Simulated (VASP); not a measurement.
Input of a VASP 6.6.1 run:

File INCAR:

```
SYSTEM = C
ALGO = Normal
EDIFF = 1E-6
ENCUT = 600
GGA = PE
GGA_COMPAT = .False.
ISIF = 2
ISMEAR = 1
LASPH = .True.
LCHARG = .False.
LREAL = .False.
LWAVE = .False.
NBANDS = 16
NELM = 120
PREC = Accurate
SIGMA = 0.1
```

Contents of KPOINTS:

```
k-points
0
Gamma
  12 12 4
  0 0 0
```

Contents of POSCAR:

```
C
1.0
    2.4606288162      0.0000000000      0.0000000000
   -1.2303144081      2.1309670641      0.0000000000
    0.0000000000      0.0000000000      6.8418172461
C
4
Direct
    0.0000000000      0.0000000000      0.0025001183
    0.0000000000      0.0000000000      0.5025001183
    0.3333333333      0.6666666667      0.0024998817
    0.6666666667      0.3333333333      0.5024998817
```

Potentials or basis: VASP PAW PBE potentials, release 64 (C).

Run with:

```sh
$ cat potpaw_PBE.64/C/POTCAR > POTCAR
$ mpirun -np 1 vasp_std > vasp.out
```

(1) Estimate the band gap on the k mesh.

(2) What does it give for the pressure?

Results:

(1) zero (bands 8 and 9 overlap by 0.01 eV).

(2) 2.7 GPa.

Caveat: this functional lacks dispersion, which binds layers or chains, so the pressure and a relaxed spacing across them are unreliable.

The PBE single point behind this (4 atoms in its input) took 31 s of wall time on one MPI rank of Intel Xeon 8481C. The host was shared, so the time is rough.
